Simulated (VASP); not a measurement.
# Si (Fd-3m) in VASP: further runs, part 2 of 2

VASP 6.6.1.

## 4. Single point, r2SCAN

This run uses another cell than the first one, of 19.98 Å³/atom, 0.991 times its volume.

Contents of POSCAR:

```
Si
1.0
    0.0000000000      2.7135600000      2.7135600000
    2.7135600000      0.0000000000      2.7135600000
    2.7135600000      2.7135600000      0.0000000000
Si
2
Direct
    0.7500000000      0.7500000000      0.7500000000
    0.5000000000      0.5000000000      0.5000000000
```

Contents of INCAR.step1:

```
SYSTEM = Si
  ALGO = Normal
  EDIFF = 1E-4
  ENCUT = 520
  GGA = PE
  ISMEAR = 0
  LASPH = .True.
  LCHARG = .False.
  LREAL = .False.
  LWAVE = .True.
  NBANDS = 11
  NELM = 80
  PREC = Accurate
  SIGMA = 0.02
```

Contents of INCAR.step2:

```
SYSTEM = Si
  ALGO = Normal
  EDIFF = 1E-6
  ENCUT = 520
  ISIF = 2
  ISMEAR = 0
  ISTART = 1
  LASPH = .True.
  LCHARG = .False.
  LMIXTAU = .True.
  LREAL = .False.
  LWAVE = .False.
  METAGGA = R2SCAN
  NBANDS = 11
  NELM = 80
  PREC = Accurate
  SIGMA = 0.02
```

Contents of KPOINTS:

```
k-points
0
Gamma
  10 10 10
  0 0 0
```

Potentials or basis: VASP PAW PBE potentials, release 64 (Si).

The run is started by

```console
> cat potpaw_PBE.64/Si/POTCAR > POTCAR
> cp INCAR.step1 INCAR
> mpirun -np 1 vasp_std > vasp.out
> cp INCAR.step2 INCAR
> mpirun -np 1 vasp_std > vasp.out
```

OUTCAR:

```text
SYSTEM = Si
   EDIFF = 1E-6
   ENCUT = 520
   ISIF = 2
   ISMEAR = 0
   ISTART = 1
   LASPH = .True.
   LREAL = .False.
   METAGGA = R2SCAN
   NELM = 80
   PREC = Accurate

 ion  position               nearest neighbor table
   1  0.750  0.750  0.750-   2 2.35   2 2.35   2 2.35   2 2.35
   2  0.500  0.500  0.500-   1 2.35   1 2.35   1 2.35   1 2.35

  LATTYP: Found a face centered cubic cell.
 ALAT       =     5.4271200000

  Lattice vectors:

 A1 = (   0.0000000000,   2.7135600000,   2.7135600000)
 A2 = (   2.7135600000,   0.0000000000,   2.7135600000)
 A3 = (   2.7135600000,   2.7135600000,   0.0000000000)

Analysis of symmetry for initial positions (statically):
=====================================================================
 Subroutine PRICEL returns:
 Original cell was already a primitive cell.

 Routine SETGRP: Setting up the symmetry group for a
 face centered cubic supercell.

 Subroutine GETGRP returns: Found 48 space group operations
 (whereof 24 operations were pure point group operations)
 out of a pool of 48 trial point group operations.

The static configuration has the point symmetry T_d .
 The point group associated with its full space group is O_h .

Analysis of symmetry for dynamics (positions and initial velocities):
=====================================================================
 Subroutine PRICEL returns:
 Original cell was already a primitive cell.

 Routine SETGRP: Setting up the symmetry group for a
 face centered cubic supercell.

 Subroutine GETGRP returns: Found 48 space group operations
 (whereof 24 operations were pure point group operations)
 out of a pool of 48 trial point group operations.

The dynamic configuration has the point symmetry T_d .
 The point group associated with its full space group is O_h .

 Subroutine INISYM returns: Found 48 space group operations
 (whereof 24 operations are pure point group operations),
 and found     1 'primitive' translations

----------------------------------------------------------------------------------------

[... 116 lines left out ...]
   LORBIT       =      0    0 simple, 1 ext, 2 COOP (PROOUT), +10 PAW based schemes
   METAGGA = R2SCAN    functional components
   LHFCALC =     F    Hartree Fock is set to
   AEXX    =    0.0000 exact exchange contribution
   IVDW    =     0    specifies the selected vdW correction
   LEPSILON=     F    determine dielectric tensor
   LRPA    =     F    only Hartree local field effects (RPA)
 non-spin polarized calculation
 Gauss-broadening in eV      SIGMA  =   0.02
  energy-cutoff  :      520.00
  volume of cell :       39.96
 maximum number of plane-waves:      1091
 NGX is ok and might be reduce to    30
   NGX = 15   NGY = 15   NGZ = 15

 number of electron       8.0000000 magnetization

 Free energy of the ion-electron system (eV)
  ---------------------------------------------------
  ext. energy  EPLUGINS =         0.00000000
  ---------------------------------------------------
  free energy    TOTEN  =       -17.54930698 eV

  energy without entropy =      -17.54930698  energy(sigma->0) =      -17.54930698

 E-fermi :   5.8820     XC(G=0):  -9.8629

 val. band max:        5.7581624527   @ k =   0.0000   0.0000   0.0000
 cond. band min:       6.5355721875   @ k =   0.4000   0.4000   0.0000
 fundamental gap:      0.7774097348
 Fermi energy:         5.8820451336

 k-point     1 :       0.0000    0.0000    0.0000
  band No.  band energies     occupation
      1      -6.7821      2.00000
      2       5.7582      2.00000
      3       5.7582      2.00000
      4       5.7582      2.00000
      5       8.5176      0.00000
      6       8.5176      0.00000
      7       8.5176      0.00000
      8       9.7721      0.00000
      9      13.8856      0.00000
     10      13.8856      0.00000
     11      14.4714      0.00000
[... 309 lines left out ...]
 k-point    24 :       0.4000    0.3000    0.0000
  band No.  band energies     occupation
      1      -4.5010      2.00000
      2       0.1274      2.00000
      3       2.7583      2.00000
      4       3.1831      2.00000
      5       7.0156      0.00000
      6       8.2727      0.00000
      7      13.2419      0.00000
      8      13.3195      0.00000
      9      16.8315      0.00000
     10      17.4087      0.00000
     11      18.7539      0.00000

 [... further k-points ...]
[... 5 lines left out ...]
  --------------------------------------------------------------------------------------
  -------------------------------------------------------------------------------------
  Total        0.1728705      0.1728705      0.1728705      0.0000000      0.0000000      0.0000000
  in kB        6.9307963      6.9307963      6.9307963      0.0000000      0.0000000      0.0000000
  external PRESSURE =       6.9307963 kB  Pullay stress =       0.0000000 kB

 VOLUME and BASIS-vectors are now :
 -----------------------------------------------------------------------------
  energy-cutoff  :      520.00
  volume of cell :       39.96
      direct lattice vectors                 reciprocal lattice vectors
     0.000000000  2.713560000  2.713560000    -0.184259792  0.184259792  0.184259792
     2.713560000  0.000000000  2.713560000     0.184259792 -0.184259792  0.184259792
     2.713560000  2.713560000  0.000000000     0.184259792  0.184259792 -0.184259792

 POSITION                                       TOTAL-FORCE (eV/Angst)
 -----------------------------------------------------------------------------------
      4.07034      4.07034      4.07034        -0.000000     -0.000000     -0.000000
      2.71356      2.71356      2.71356         0.000000      0.000000      0.000000
 -----------------------------------------------------------------------------------
    total drift:                                0.000000     -0.000000     -0.000000

  FREE ENERGIE OF THE ION-ELECTRON SYSTEM (eV)
  ---------------------------------------------------
  free  energy   TOTEN  =       -17.5493069795 eV

  energy  without entropy=      -17.5493069795  energy(sigma->0) =      -17.54930698
```

OUTCAR.step1:

```text
SYSTEM = Si
   EDIFF = 1E-4
   ENCUT = 520
   GGA = PE
   ISMEAR = 0
   LASPH = .True.
   LREAL = .False.
[... 559 lines left out ...]
      4.07034      4.07034      4.07034        -0.000000     -0.000000     -0.000000
      2.71356      2.71356      2.71356         0.000000      0.000000      0.000000
 -----------------------------------------------------------------------------------
    total drift:                                0.000000     -0.000000     -0.000000

  FREE ENERGIE OF THE ION-ELECTRON SYSTEM (eV)
  ---------------------------------------------------
  free  energy   TOTEN  =       -10.8431299438 eV

  energy  without entropy=      -10.8431299438  energy(sigma->0) =      -10.84312994
```

OSZICAR.step1:

```text
N       E                     dE             d eps       ncg     rms          rms(c)
DAV:   1     0.769313662360E+01    0.76931E+01   -0.32527E+03  1034   0.588E+02
DAV:   2    -0.105009305312E+02   -0.18194E+02   -0.17425E+02  1415   0.855E+01
DAV:   3    -0.110202875558E+02   -0.51936E+00   -0.51823E+00  1315   0.126E+01
DAV:   4    -0.110244598797E+02   -0.41723E-02   -0.41718E-02  1252   0.144E+00
DAV:   5    -0.110245026108E+02   -0.42731E-04   -0.42731E-04  1312   0.134E-01    0.489E+00
DAV:   6    -0.108988702168E+02    0.12563E+00   -0.72035E-02  1160   0.110E+00    0.298E+00
DAV:   7    -0.108416461936E+02    0.57224E-01   -0.13821E-01  1174   0.164E+00    0.186E-01
DAV:   8    -0.108429020394E+02   -0.12558E-02   -0.60562E-03  1175   0.419E-01    0.813E-02
DAV:   9    -0.108431047305E+02   -0.20269E-03   -0.19408E-04  1271   0.856E-02    0.596E-02
DAV:  10    -0.108431299438E+02   -0.25213E-04   -0.21221E-05   745   0.269E-02
   1 F= -.10843130E+02 E0= -.10843130E+02  d E =-.132844E-26
```

Run time: 100 s. Hardware: 1 thread of Intel Xeon Platinum 8259CL at 2.50GHz (Skylake/Cascade Lake), shared host; peak memory 0.17 GiB.

What came out:

```
Free energy            : -17.5493 eV
Pressure               : 0.7 GPa
Band gap on the k mesh : 0.78 eV, indirect (least direct gap 2.76 eV)
```

Caveat: the PAW data sets were made with another functional, which shifts forces and pressure a little.

## 5. Single point, r2SCAN (volume scaled by 1.03)

Contents of POSCAR:

```
Si
1.0
    0.0000000000      2.7490491902      2.7490491902
    2.7490491902      0.0000000000      2.7490491902
    2.7490491902      2.7490491902      0.0000000000
Si
2
Direct
    0.7500000000      0.7500000000      0.7500000000
    0.5000000000      0.5000000000      0.5000000000
```

Contents of INCAR.step1:

```
SYSTEM = Si
PREC = Accurate
ENCUT = 520
ISMEAR = 0
SIGMA = 0.02
LREAL = .False.
LASPH = .True.
NELM = 60
NBANDS = 11
GGA = PE
ALGO = Normal
EDIFF = 1E-4
LWAVE = .True.
LCHARG = .False.
```

Contents of INCAR.step2:

```
SYSTEM = Si
PREC = Accurate
ENCUT = 520
EDIFF = 1E-6
ISMEAR = 0
SIGMA = 0.02
LREAL = .False.
LASPH = .True.
NELM = 60
ALGO = Normal
ISIF = 2
LWAVE = .False.
LCHARG = .False.
METAGGA = R2SCAN
LMIXTAU = .True.
NBANDS = 11
ISTART = 1
```

Contents of KPOINTS:

```
regular mesh
0
Gamma
  10 10 10
  0 0 0
```

The run is started by

```console
> cat potpaw_PBE.64/Si/POTCAR > POTCAR
> cp INCAR.step1 INCAR
> mpirun -np 1 vasp_std > vasp.out
> cp INCAR.step2 INCAR
> mpirun -np 1 vasp_std > vasp.out
```

Run time: 2 min. Hardware: 1 thread of Intel Xeon Platinum 8259CL at 2.50GHz (Skylake/Cascade Lake), shared host; peak memory 0.16 GiB.

It converged, with:

```yaml
Free_energy: -17.5377 eV
Pressure: -2.9 GPa
Band_gap_on_the_k_mesh: 0.84 eV, indirect (least direct gap 2.74 eV)
```

Levels at points of the mesh, in eV from the valence-band top:
```tsv
k point	band 1	band 2	band 3	band 4	band 5	band 6	band 7	band 8	band 9
(0.00, 0.00, 0.00)	-12.27	0.00	0.00	0.00	2.74	2.74	2.74	3.54	8.11
(0.50, 0.00, 0.00)	-9.91	-7.09	-1.24	-1.24	1.74	3.60	3.60	8.27	11.06
(0.50, 0.50, 0.00)	-8.04	-8.04	-2.91	-2.91	0.99	0.99	10.55	10.55	11.50
```

Caveat: the cell differs from its parent crystal (volume scaled by 1.03); the PAW data sets were made with another functional, which shifts forces and pressure a little. A k mesh can miss the band edges.

## 6. The runs side by side

| cell | gap on the mesh (eV) | pressure (GPa) |
| --- | --- | --- |
| a = 3.850 Å, angles 60.0°, 2 atoms | 0.79 | -0.2 |
| a = 3.838 Å, angles 60.0°, 2 atoms | 0.78 | 0.7 |
| a = 3.888 Å, angles 60.0°, 2 atoms | 0.84 | -2.9 |

Alike in all rows: task single point; level r2SCAN; potentials or basis VASP PAW PBE potentials, release 64 (Si); no spin polarisation; k mesh 10 × 10 × 10; cutoff (eV) 520; smearing gaussian 0.02 eV.

Caveats: the PAW data sets were made with another functional, which shifts forces and pressure a little.

Absolute energies hang on the potentials; compare differences alone.
